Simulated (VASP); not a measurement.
Write the native input for VASP 6.6.1 that does the following.

* Task: relaxation of cell and atoms
* Functional: LDA
* Potentials or basis: VASP PAW LDA potentials, release 64 (Ag)
* Cutoff: 500 eV
* k mesh: 16 × 16 × 16
* Occupations: gaussian, width 0.1 eV
* Spin: no spin polarisation
* Dipole correction: no
* Further INCAR settings: ALGO = Normal; EDIFF = 1e-07; IBRION = 2; EDIFFG = -0.002; NSW = 100; ISIF = 3

The structure of Ag lies in POSCAR:

```
Ag
1.0
    0.0000000000      2.0046159250      2.0046159250
    2.0046159250      0.0000000000      2.0046159250
    2.0046159250      2.0046159250      0.0000000000
Ag
1
Direct
    0.0000000000      0.0000000000      0.0000000000
```

These files were run (other wordings do the same):

INCAR

```
SYSTEM = Ag
  PREC = Accurate
  ENCUT = 500
  EDIFF = 1E-7
  ISMEAR = 0
  SIGMA = 0.1
  LREAL = .FALSE.
  LASPH = .TRUE.
  NELM = 120
  ALGO = Normal
  ISIF = 3
  LWAVE = .FALSE.
  LCHARG = .FALSE.
  GGA = CA
  IBRION = 2
  NSW = 100
  EDIFFG = -0.002
  GGA_COMPAT = .FALSE.
  NELMIN = 4
```

KPOINTS

```
Automatic mesh
0
G
  16 16 16
  0 0 0
```

Potentials or basis: VASP PAW LDA potentials, release 64 (Ag).

The run is started by

```bash
$ cat potpaw_LDA.64/Ag/POTCAR > POTCAR
$ mpirun -np 1 vasp_std > vasp.out
```

It gave:

```yaml
Relaxed_volume: 16.04 Å³/atom
Relaxed_cell: a = 2.831 Å, b = 2.831 Å, c = 2.831 Å, α = 60.00°, β = 60.00°, γ = 60.00°
Space_group_after_relaxing_to_0.1_Å: Fm-3m (No. 225)
Energy_gained_by_relaxing: 0.1 meV/atom
Ionic_steps: 3
Pressure_after_relaxing: 0.0 GPa
Band_gap_on_the_k_mesh: zero (an odd number of electrons rules out a gap without spin polarisation)
```

Wall time 17 s on 1 thread of Intel Xeon 8481C, with other jobs on the host, peak memory 0.14 GiB.
